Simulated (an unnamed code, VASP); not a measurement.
## One calculation of Ti, two programs

```
Ti
1.0
     0.00000    1.98054    1.98054
     1.98054    0.00000    1.98054
     1.98054    1.98054    0.00000
Ti
1
Direct
  0.00000 0.00000 0.00000
```

Alike in both runs: functional BLYP; dispersion D3(BJ); k mesh 15 × 15 × 15; occupations fermi-dirac, width 0.05 eV; no spin polarisation.

The unnamed code relaxed the structure, and its values are those at the end. VASP's run is a single point on that final structure, the one shown.

|  | VASP | unnamed code |
| --- | --- | --- |
| version | VASP 6.6.1 | unnamed code |
| potentials or method | VASP PAW PBE potentials, release 64 (Ti_sv), cutoff 500 eV | plane waves, PAW |
| valence electrons in the cell | 12 | 12 |

The unnamed code gave:

- pressure (GPa): 0.0

**Question.** Which values does VASP return?

**Answer.** Pressure (GPa): -0.3.

VASP's potentials were made for PBE, not for BLYP.
